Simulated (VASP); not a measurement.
# Zn5O2 (P3m1) in VASP: relaxation of cell and atoms with PBE

Aim: the relaxation of cell and atoms of Zn5O2 with PBE.

All numbers are computed with VASP 6.6.1; they aren't measurements. Logs are shortened: lines on timing, memory, paths and dates and some standing lists are left out, and cuts for length are marked.

### 1 The cell of the first run

The structure is trigonal, space group P3m1 (No. 156). Conventional cell: a = 3.163 Å, b = 3.163 Å, c = 11.464 Å, α = 90.00°, β = 90.00°, γ = 120.00°. Zn (site symmetry 3m) has 3 O at 2.01 Å within 2.7 Å. Within 2.6 Å of Zn (site symmetry 3m) lie 4 O at 1.95 to 1.99 Å. Within 2.7 Å of Zn (site symmetry 3m) lie 1 O at 1.95 Å and 3 Zn at 2.60 Å. Zn (site symmetry 3m) has 12 Zn at 2.65 to 3.16 Å and 3 O at 3.52 Å within 3.6 Å. Within 3.4 Å of Zn (site symmetry 3m) lie 12 Zn at 2.60 to 3.16 Å. Within 2.6 Å of O (site symmetry 3m) lie 4 Zn at 1.95 to 2.01 Å. O (site symmetry 3m) has 4 Zn at 1.95 to 1.99 Å within 2.6 Å.

### 2 Relaxation of cell and atoms, PBE

Input file INCAR:

```
SYSTEM = Zn5O2
PREC = Accurate
ENCUT = 600
EDIFF = 1E-6
ISMEAR = 0
SIGMA = 0.1
LREAL = .False.
LASPH = .True.
NELM = 60
ALGO = Normal
ISIF = 3
LWAVE = .False.
LCHARG = .False.
GGA = PE
IBRION = 2
NSW = 100
EDIFFG = -0.01
```

Input file KPOINTS:

```
regular mesh
0
Gamma
  12 12 4
  0 0 0
```

Input file POSCAR:

```
Zn5O2
1.0
    3.1634260035      0.0000000000      0.0000000000
   -1.5817130018      2.7396072821      0.0000000000
    0.0000000000      0.0000000000     11.4637973180
Zn O
5 2
Direct
    0.3333333333      0.6666666667      0.4842337656
    0.0000000000      0.0000000000      0.2398845492
    0.6666666667      0.3333333333      0.0014320221
    0.6666666667      0.3333333333      0.6725694229
    0.3333333333      0.6666666667      0.8399629587
    0.0000000000      0.0000000000      0.4101219016
    0.6666666667      0.3333333333      0.1717953799
```

Potentials or basis: VASP PAW PBE potentials, release 64 (Zn, O).

Command:

```console
cat potpaw_PBE.64/Zn/POTCAR potpaw_PBE.64/O/POTCAR > POTCAR
mpirun -np 1 vasp_std > vasp.out
```

OUTCAR:

```text
SYSTEM = Zn5O2
   PREC = Accurate
   ENCUT = 600
   EDIFF = 1E-6
   ISMEAR = 0
   LREAL = .False.
   LASPH = .True.
   NELM = 60
   ISIF = 3
   GGA = PE
   IBRION = 2
   NSW = 100
   EDIFFG = -0.01

 ion  position               nearest neighbor table
   1  0.333  0.667  0.484-   6 2.01   6 2.01   6 2.01   4 2.83   4 2.83   4 2.83
   2  0.000  0.000  0.240-   6 1.95   7 1.99   7 1.99   7 1.99
   3  0.667  0.333  0.001-   7 1.95   5 2.60   5 2.60   5 2.60
   4  0.667  0.333  0.673-   5 2.65   5 2.65   5 2.65   1 2.83   1 2.83   1 2.83
   5  0.333  0.667  0.840-   3 2.60   3 2.60   3 2.60   4 2.65   4 2.65   4 2.65
   6  0.000  0.000  0.410-   2 1.95   1 2.01   1 2.01   1 2.01
   7  0.667  0.333  0.172-   3 1.95   2 1.99   2 1.99   2 1.99

  LATTYP: Found a hexagonal cell.
 ALAT       =     3.1634260035
 C/A-ratio  =     3.6238550563

  Lattice vectors:

 A1 = (   3.1634260035,   0.0000000000,   0.0000000000)
 A2 = (  -1.5817130018,   2.7396072821,   0.0000000000)
 A3 = (   0.0000000000,   0.0000000000,  11.4637973180)

Analysis of symmetry for initial positions (statically):
=====================================================================
 Subroutine PRICEL returns:
 Original cell was already a primitive cell.

 Routine SETGRP: Setting up the symmetry group for a
 hexagonal supercell.

 Subroutine GETGRP returns: Found  6 space group operations
 (whereof  6 operations were pure point group operations)
 out of a pool of 24 trial point group operations.

The static configuration has the point symmetry C_3v.

Analysis of symmetry for dynamics (positions and initial velocities):
=====================================================================
 Subroutine PRICEL returns:
 Original cell was already a primitive cell.

 Routine SETGRP: Setting up the symmetry group for a
 hexagonal supercell.

 Subroutine GETGRP returns: Found  6 space group operations
 (whereof  6 operations were pure point group operations)
 out of a pool of 24 trial point group operations.

The dynamic configuration has the point symmetry C_3v.

 Subroutine INISYM returns: Found  6 space group operations
 (whereof  6 operations are pure point group operations),
 and found     1 'primitive' translations

----------------------------------------------------------------------------------------

[... 123 lines left out ...]
  volume/ion in A,a.u.               =      14.19        95.78
  Fermi-wavevector in a.u.,A,eV,Ry     =   1.470486  2.778815 29.420265  2.162328
  Thomas-Fermi vector in A             =   2.585737
   LORBIT       =      0    0 simple, 1 ext, 2 COOP (PROOUT), +10 PAW based schemes
   GGA     = PE    functional components
   LHFCALC =     F    Hartree Fock is set to
   AEXX    =    0.0000 exact exchange contribution
   IVDW    =     0    specifies the selected vdW correction
   LEPSILON=     F    determine dielectric tensor
   LRPA    =     F    only Hartree local field effects (RPA)
 conjugate gradient relaxation of ions
 non-spin polarized calculation
 Gauss-broadening in eV      SIGMA  =   0.10
  energy-cutoff  :      600.00
  volume of cell :       99.35
 maximum number of plane-waves:      3346
 NGX is ok and might be reduce to    28

--------------------------------------- Ionic step        1  -------------------------------------------

 number of electron      71.9999996 magnetization

 Free energy of the ion-electron system (eV)
  ---------------------------------------------------
  ext. energy  EPLUGINS =         0.00000000
  ---------------------------------------------------
  free energy    TOTEN  =       -20.32304297 eV

  energy without entropy =      -20.31228835  energy(sigma->0) =      -20.31766566

------------------------ aborting loop because EDIFF is reached ----------------------------------------

  FORCE on cell =-STRESS in cart. coord.  units (eV):
  Direction    XX          YY          ZZ          XY          YZ          ZX
  --------------------------------------------------------------------------------------
  -------------------------------------------------------------------------------------
  Total        0.0655744      0.0655744      0.9175589     -0.0000000     -0.0000000     -0.0000000
  in kB        1.0574765      1.0574765     14.7968757     -0.0000000     -0.0000000     -0.0000000
  external PRESSURE =       5.6372762 kB  Pullay stress =       0.0000000 kB
[... 104 lines left out ...]
  FREE ENERGIE OF THE ION-ELECTRON SYSTEM (eV)
  ---------------------------------------------------
  free  energy   TOTEN  =       -20.3283783847 eV

  energy  without entropy=      -20.3181470549  energy(sigma->0) =      -20.32326272

[... ionic steps 4 to 8 ...]

--------------------------------------- Ionic step        9  -------------------------------------------

 number of electron      72.0000020 magnetization

------------------------ aborting loop because EDIFF is reached ----------------------------------------
[... 77 lines left out ...]
--------------------------------------- Ionic step       11  -------------------------------------------

 number of electron      72.0000018 magnetization

 Free energy of the ion-electron system (eV)
  ---------------------------------------------------
  ext. energy  EPLUGINS =         0.00000000
  ---------------------------------------------------
  free energy    TOTEN  =       -20.33421495 eV

  energy without entropy =      -20.32427775  energy(sigma->0) =      -20.32924635

 E-fermi :   2.4363     XC(G=0): -10.9233

 val. band max:        2.4299603292   @ k =   0.2500   0.1667   0.5000
 cond. band min:       2.4386350943   @ k =   0.4167   0.1667   0.5000
 fundamental gap:      0.0086747652
 Fermi energy:         2.4363138794

 k-point     1 :       0.0000    0.0000    0.0000
  band No.  band energies     occupation
      1     -16.9455      2.00000
      2     -16.4953      2.00000
      3      -6.6206      2.00000
      4      -5.5472      2.00000
      5      -5.4068      2.00000
      6      -5.2343      2.00000
[... 1093 lines left out ...]
     42      10.3996      0.00000
     43      10.6452      0.00000

 [... further k-points ...]

------------------------ aborting loop because EDIFF is reached ----------------------------------------

  FORCE on cell =-STRESS in cart. coord.  units (eV):
  Direction    XX          YY          ZZ          XY          YZ          ZX
  --------------------------------------------------------------------------------------
  -------------------------------------------------------------------------------------
  Total       -0.0219846     -0.0219846     -0.0095820      0.0000000      0.0000000     -0.0000000
  in kB       -0.3543826     -0.3543826     -0.1544582      0.0000000      0.0000000     -0.0000000
  external PRESSURE =      -0.2877411 kB  Pullay stress =       0.0000000 kB
[... 22 lines left out ...]
  FREE ENERGIE OF THE ION-ELECTRON SYSTEM (eV)
  ---------------------------------------------------
  free  energy   TOTEN  =       -20.3342149535 eV

  energy  without entropy=      -20.3242777546  energy(sigma->0) =      -20.32924635

 reached required accuracy - stopping structural energy minimisation
```

Run time: 24 min. Hardware: 1 thread of Intel Xeon 6975P-C (Granite Rapids), shared host; peak memory 0.44 GiB.

What came out:

```yaml
Free_energy: -20.3342 eV
Relaxed_volume: 14.20 Å³/atom
Relaxed_cell: a = 3.145 Å, b = 3.145 Å, c = 11.601 Å, α = 90.00°, β = 90.00°, γ = 120.00°
Space_group_after_relaxing_to_0.1_Å: P3m1 (No. 156)
Energy_gained_by_relaxing: 1.6 meV/atom
Ionic_steps: 11
Pressure_after_relaxing: 0.0 GPa
Largest_force_after_relaxing: 0.008 eV/Å
Band_gap_on_the_k_mesh: zero (bands 36 and 37 overlap by 0.76 eV)
```

Forces on the atoms (eV/Å):
```
Zn   0.000  0.000 -0.006
Zn   0.000  0.000  0.008
Zn   0.000  0.000 -0.006
Zn   0.000  0.000 -0.001
Zn   0.000  0.000 -0.002
O    0.000  0.000 -0.002
O    0.000  0.000  0.008
```

The path:
| step | energy change (eV) | largest force (eV/Å) | pressure (GPa) | volume (Å³) |
| --- | --- | --- | --- | --- |
| 1 | 0.0000 | 0.2174 | 0.56 | 99.35 |
| 2 | -0.0052 | 0.1486 | -0.33 | 100.07 |
| 3 | -0.0053 | 0.1355 | -0.42 | 100.20 |
| 4 | -0.0086 | 0.0787 | -0.31 | 99.92 |
| 5 | -0.0101 | 0.0809 | -0.16 | 99.67 |
| 6 | -0.0103 | 0.0897 | -0.15 | 99.56 |
| 7 | -0.0109 | 0.0404 | 0.15 | 99.23 |
| 8 | -0.0109 | 0.0396 | 0.13 | 99.30 |
| 9 | -0.0111 | 0.0378 | -0.06 | 99.43 |
| 10 | -0.0111 | 0.0377 | -0.05 | 99.42 |
| 11 | -0.0112 | 0.0085 | -0.03 | 99.39 |

Final structure:
```cif
data_structure
_symmetry_space_group_name_H-M 'P 1'
_symmetry_Int_Tables_number 1
_cell_length_a 3.1453
_cell_length_b 3.1453
_cell_length_c 11.6011
_cell_angle_alpha 90.000
_cell_angle_beta 90.000
_cell_angle_gamma 120.000
_cell_volume 99.39
loop_
_atom_site_label
_atom_site_type_symbol
_atom_site_fract_x
_atom_site_fract_y
_atom_site_fract_z
_atom_site_occupancy
Zn1 Zn 0.33333 0.66667 0.48500 1
Zn2 Zn 0.00000 0.00000 0.24112 1
Zn3 Zn 0.66667 0.33333 0.00295 1
Zn4 Zn 0.66667 0.33333 0.66908 1
Zn5 Zn 0.33333 0.66667 0.84086 1
O1 O 0.00000 0.00000 0.40958 1
O2 O 0.66667 0.33333 0.17142 1
```

Levels at points of the mesh, in eV from the Fermi level:
```csv
k point,band 34,band 35,band 36,band 37,band 38,band 39
"(0.00, 0.00, 0.00)",-2.08,-1.66,-1.66,1.18,1.90,5.23
"(0.50, 0.00, 0.00)",-2.70,-2.40,-1.55,-0.52,1.60,2.50
"(0.00, 0.00, 0.50)",-1.66,-1.66,-1.44,-0.01,3.55,3.77
"(0.50, 0.00, 0.50)",-2.85,-2.40,-1.45,-0.38,1.41,2.38
```

Caveat: semilocal functionals underestimate gaps, and a narrow one can read as zero.
